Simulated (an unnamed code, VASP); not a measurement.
ZnO: VASP beside the unnamed code

INCAR

```
PREC = Accurate ; ENCUT = 520
EDIFF = 1E-6 ; ISMEAR = 0
SIGMA = 0.05 ; LREAL = F
LASPH = T ; NELM = 120
ALGO = Normal ; ISIF = 2
LWAVE = F ; LCHARG = F
LDIPOL = T ; IDIPOL = 3
DIPOL = 0.5 0.5 0.258 ; GGA = PE
IVDW = 12 ; NBANDS = 16
GGA_COMPAT = F ; NELMDL = -8
```

The input KPOINTS:

```
Automatic mesh
0
Gamma
  9 9 1
```

POSCAR

```
ZnO
1.0
    3.2718507611      0.0000000000      0.0000000000
   -1.6359253806      2.8335058765      0.0000000000
    0.0000000000      0.0000000000     15.5000000000
Zn O
1 1
Direct
    0.3333333333      0.6666666667      0.2580645161
    0.6666666667      0.3333333333      0.2580645161
```

Input for the unnamed code:

```yaml
crystal:
  lattice:
    - [3.2718507615, 0.0, 0.0]
    - [-1.6359253808, 2.8335058768, 0.0]
    - [0.0, 0.0, 15.5]
  atoms:
    - { symbol: Zn, position: [0.3333333333, 0.6666666667, 0.2580645161] }
    - { symbol: O, position: [0.6666666667, 0.3333333333, 0.2580645161] }
basis:
  ecutwfc: 420
kpoints:
  mp_grid: { grid: [9, 9, 1] }
hamiltonian:
  xc: pbe
  pseudopotentials: { kind: paw, paw: { folder: soft_1 } }
  dispersion: d3bj
scf:
  occupations: { method: gaussian, width: 0.05 }
output:
  forces: true
  eigenvalues: true
efield:
  axis: 3
  dipole_correction: true
  ramp_width: 0.04
```

Alike in both runs: task single point; functional PBE; dispersion D3(BJ); k mesh 9 × 9 × 1; occupations gaussian, width 0.05 eV; no spin polarisation.

|  | VASP | unnamed code |
| --- | --- | --- |
| version | VASP 6.6.1 | unnamed code |
| potentials or method | VASP PAW PBE potentials, release 64 (Zn, O), cutoff 520 eV | scalar-relativistic, plane waves, PAW |
| valence electrons in the cell | 18 | 18 |

VASP gave:

* gap on the k mesh at the Fermi level (eV): 1.66
* least direct gap on the mesh (eV): 1.66

Problem. What did the unnamed code give for the same quantities?

Solution. gap on the k mesh at the Fermi level (eV): 1.65; least direct gap on the mesh (eV): 1.65.

How long it took:

- unnamed code: 2.6 s of wall time on 1 thread of an AMD EPYC 7R43 (Zen 3), started by `dft run input.yaml --threads 1 --pin off --max-ram 3072MiB --backend cpu --events-out ev --progress --plain --runs-dir out`.

Each time is that of a single run on a host shared with other jobs, which can slow it. A run may also have computed things that aren't shown. The unnamed code was a development build.
